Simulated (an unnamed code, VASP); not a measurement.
# AsP in VASP and in the unnamed code

Contents of INCAR:

```
ALGO     = Normal         # electronic algorithm
DIPOL    = 0.5 0.5 0.500
EDIFF    = 1E-6           # SCF threshold, eV
ENCUT    = 400            # plane-wave cutoff, eV
GGA      = PE             # functional
GGA_COMPAT= False        
IDIPOL   = 3            
ISIF     = 2              # what is computed and relaxed
ISMEAR   = 0              # smearing method
IVDW     = 12             # dispersion correction
LASPH    = True           # aspherical terms in the spheres
LCHARG   = True           # write CHGCAR
LDIPOL   = True         
LELF     = True           # ELF
LREAL    = False          # projectors in reciprocal space
LVACPOTAV= True         
LVHAR    = True         
LWAVE    = False          # write WAVECAR
NBANDS   = 12             # bands
NELM     = 120            # most SCF steps
NELMDL   = -8           
PREC     = Accurate       # precision mode
SIGMA    = 0.02           # smearing width, eV
```

The input KPOINTS:

```
k-points
0
Gamma
  9 9 1
```

POSCAR

```
AsP
1.0
    3.3450000000      0.0000000000      0.0000000000
   -1.6725000000      2.8968549756      0.0000000000
    0.0000000000      0.0000000000     28.0000000000
P As
1 1
Direct
    0.3333333333      0.6666666667      0.5000000000
    0.6666666667      0.3333333333      0.5000000000
```

Input for the unnamed code:

```yaml
crystal:
  lattice:
    - [3.345, 0.0, 0.0]
    - [-1.6725, 2.8968549756, 0.0]
    - [0.0, 0.0, 28.0]
  atoms:
    - { symbol: P, position: [0.3333333333, 0.6666666667, 0.5] }
    - { symbol: As, position: [0.6666666667, 0.3333333333, 0.5] }
  periodic: [true, true, false]
basis:
  ecutwfc: 420
kpoints:
  mp_grid: { grid: [9, 9, 1] }
hamiltonian:
  xc: pbe
  dispersion: d3bj
scf:
  occupations: { method: gaussian, width: 0.02 }
output:
  forces: true
  stress: true
  eigenvalues: true
```

Alike in both runs: task single point; functional PBE; dispersion D3(BJ); k mesh 9 × 9 × 1; occupations gaussian, width 0.02 eV; no spin polarisation.

|  | VASP | unnamed code |
| --- | --- | --- |
| version | VASP 6.6.1 | unnamed code |
| potentials or method | VASP PAW PBE potentials, release 64 (P, As), cutoff 400 eV | scalar-relativistic, plane waves, PAW |
| valence electrons in the cell | 10 | 20 |

VASP gave:

```
gap on the k mesh at the Fermi level (eV)  : none
work function, face that differs most (eV) : 3.34
```

**Question.** Which values does the unnamed code return?

**Answer.** gap on the k mesh at the Fermi level (eV): none; work function, face that differs most (eV): 3.39.

A gap of «none» marks a metal or a gap that the smearing closes. VASP's potentials hold 10 valence electrons a cell and the unnamed code's 20, so a difference there can come from the potentials and not from the codes.

Cost of the runs:

- unnamed code: 3.3 s of wall time on 1 thread of an Intel Xeon Platinum 8559C (Emerald Rapids), started by `dft run input.yaml --threads 1 --pin off --max-ram 3072MiB --backend cpu --events-out ev --progress --plain --runs-dir out`.

Each time is that of a single run on a host shared with other jobs, which can slow it. A time includes anything else that the run computed. The unnamed code was a development build. These times show the scale of the cost.
